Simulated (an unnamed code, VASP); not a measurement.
# Ta2C: VASP beside the unnamed code

File INCAR:

```
PREC     = Accurate       # precision mode
ENCUT    = 520            # plane-wave cutoff, eV
EDIFF    = 1E-7           # SCF threshold, eV
ISMEAR   = 0              # smearing method
SIGMA    = 0.1            # smearing width, eV
LREAL    = F              # projectors in reciprocal space
LASPH    = T              # aspherical terms in the spheres
NELM     = 100            # most SCF steps
ALGO     = Normal         # electronic algorithm
ISIF     = 2              # what is computed and relaxed
LWAVE    = F              # write WAVECAR
LCHARG   = T              # write CHGCAR
GGA      = PS             # functional
LELF     = T              # ELF
LVHAR    = T            
NBANDS   = 20             # bands
```

Contents of KPOINTS:

```
Automatic mesh
0
Gamma
  2 2 2
```

File POSCAR:

```
Ta2C
1.0
    3.1269953695      0.0278657459      0.0245225195
   -1.5393652409      2.6471422471     -0.0113915460
    0.0390541105      0.0015993642      4.9840500141
Ta C
2 1
Direct
    0.3181010407      0.6533369423      0.2528364193
    0.6458859567      0.2960974728      0.7394656542
    0.0036776188     -0.0083256325     -0.0027342063
```

Input for the unnamed code:

```yaml
crystal:
  lattice:
    - [3.1269953695, 0.0278657459, 0.0245225195]
    - [-1.5393652409, 2.6471422471, -0.011391546]
    - [0.0390541105, 0.0015993642, 4.9840500141]
  atoms:
    - { symbol: Ta, position: [0.3181010407, 0.6533369423, 0.2528364193] }
    - { symbol: Ta, position: [0.6458859567, 0.2960974728, 0.7394656542] }
    - { symbol: C, position: [0.0036776188, -0.0083256325, -0.0027342063] }
basis:
  ecutwfc: 420
kpoints:
  mp_grid: { grid: [2, 2, 2] }
hamiltonian:
  xc: pbesol
scf:
  occupations: { method: gaussian, width: 0.1 }
output:
  forces: true
  stress: true
  eigenvalues: true
```

Change from the starting cell: kmesh displaced: [2, 2, 2] Gamma-centred.

Alike in both runs: task single point; functional PBEsol; k mesh 2 × 2 × 2; occupations gaussian, width 0.1 eV; no spin polarisation.

|  | VASP | unnamed code |
| --- | --- | --- |
| version | VASP 6.6.1 | unnamed code |
| potentials or method | VASP PAW PBE potentials, release 64 (Ta_pv, C), cutoff 520 eV | scalar-relativistic, plane waves, PAW |
| valence electrons in the cell | 26 | 30 |

```csv
,VASP,unnamed code,unnamed code less VASP
gap on the k mesh at the Fermi level (eV),none,none,-
pressure (GPa),-0.9,-1.4,-0.48
"traceless stress, the component that is largest in VASP (GPa)",8.67,8.71,+0.034
rms of the force components (eV/Å),1.453,1.477,+0.0243
```

VASP's potentials were made for PBE, not for PBEsol. Atom by atom the forces differ by 0.028 eV/Å (rms over components). A gap of «none» marks a metal or a gap that the smearing closes. VASP's potentials hold 26 valence electrons a cell and the unnamed code's 30, so a difference there can come from the potentials and not from the codes.

The k mesh is coarse, so the values compare programs but aren't converged. Neither program's run includes spin-orbit coupling.
